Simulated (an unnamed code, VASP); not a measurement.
# CsBr in VASP and in the unnamed code

INCAR

```
ALGO     = Normal         # electronic algorithm
EDIFF    = 1E-6           # SCF threshold, eV
ENCUT    = 500            # plane-wave cutoff, eV
GGA      = PS             # functional
GGA_COMPAT= F            
ISIF     = 2              # what is computed and relaxed
ISMEAR   = 0              # smearing method
LASPH    = T              # aspherical terms in the spheres
LCHARG   = F              # write CHGCAR
LREAL    = F              # projectors in reciprocal space
LWAVE    = F              # write WAVECAR
NBANDS   = 15             # bands
NELM     = 120            # most SCF steps
PREC     = Accurate       # precision mode
SIGMA    = 0.02           # smearing width, eV
```

KPOINTS

```
k-points
0
Gamma
  6 6 6
```

Contents of POSCAR:

```
CsBr
1.0
    4.4319241156      0.0000000000      0.0000000000
    0.0000000000      4.4319241156      0.0000000000
    0.0000000000      0.0000000000      4.4319241156
Cs Br
1 1
Direct
    0.0000000000      0.0000000000      0.0000000000
    0.5000000000      0.5000000000      0.5000000000
```

Input for the unnamed code:

```yaml
crystal:
  lattice:
    - [4.4319241156, 0.0, 0.0]
    - [0.0, 4.4319241156, 0.0]
    - [0.0, 0.0, 4.4319241156]
  atoms:
    - { symbol: Cs, position: [0.0, 0.0, 0.0] }
    - { symbol: Br, position: [0.5, 0.5, 0.5] }
basis:
  ecutwfc: 420
kpoints:
  mp_grid: { grid: [6, 6, 6] }
hamiltonian:
  xc: pbesol
scf:
  occupations: { method: gaussian, width: 0.02 }
output:
  forces: true
  stress: true
  eigenvalues: true
```

Alike in both runs: task single point; functional PBEsol; k mesh 6 × 6 × 6; occupations gaussian, width 0.02 eV; no spin polarisation.

|  | VASP | unnamed code |
| --- | --- | --- |
| version | VASP 6.6.1 | unnamed code |
| potentials or method | VASP PAW PBE potentials, release 64 (Cs_sv, Br), cutoff 500 eV | scalar-relativistic, plane waves, PAW |
| valence electrons in the cell | 16 | 16 |

The unnamed code gave:

- gap on the k mesh at the Fermi level (eV): 3.98
- least direct gap on the mesh (eV): 4.01
- pressure (GPa): -1.5

Task: Estimate VASP's values.

Result: gap on the k mesh at the Fermi level (eV): 3.97; least direct gap on the mesh (eV): 4.00; pressure (GPa): -1.4.

VASP's potentials were made for PBE, not for PBEsol.

Spin-orbit coupling is off throughout.

Cost of the runs:

- unnamed code: 1.8 s of wall time on 1 thread (processor not recorded), started by `dft run input.yaml --threads 1 --pin off --max-ram 1331MiB --backend cpu --events-out ev --progress --plain --runs-dir out`.

Each time is that of a single run on a host shared with other jobs, which can slow it. A run may also have computed things that aren't shown. The unnamed code was a development build. These times show the scale of the cost.
